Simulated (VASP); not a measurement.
AgI:

```
I Ag
1.0
     4.59000    0.00000    0.00000
    -2.29500    3.97506    0.00000
     0.00000    0.00000    7.52000
I Ag
2 2
Direct
  0.33333 0.66667 0.50000
  0.66667 0.33333 0.00000
  0.33333 0.66667 0.13000
  0.66667 0.33333 0.63000
```

Base run:

- Program: VASP 6.6.1
- Functional: PBEsol
- Potentials or basis: VASP PAW PBE potentials, release 64 (I, Ag)
- Cutoff: 500 eV
- k mesh: 7 × 7 × 4
- Occupations: fermi-dirac, width 0.05 eV
- Spin: no spin polarisation

Its results: band gap on the k mesh 1.24 eV; pressure -0.7 GPa; largest force 0.079 eV/Å.

Question: The run is repeated on the same cell with these changes: functional from PBEsol to PBE. What comes out?

Answer: Band gap on the k mesh 1.38 eV; pressure 1.8 GPa; largest force 0.081 eV/Å.

PBE binds less tightly than PBEsol, so the same cell stands under more pressure.

Caveats: spin-orbit coupling is left out, which moves the levels of the heavy elements; the PAW data sets were made with another functional, which shifts forces and pressure a little (at least some runs).

Wall-clock times with 4 atoms in the input: PBE single point, 36 s on one MPI rank of Intel Xeon 6975P-C (Granite Rapids); PBEsol single point, 80 s on one MPI rank of Intel Xeon 8259CL. The times give a sense of scale, and aren't a controlled comparison. The hosts were shared, so the times are rough.
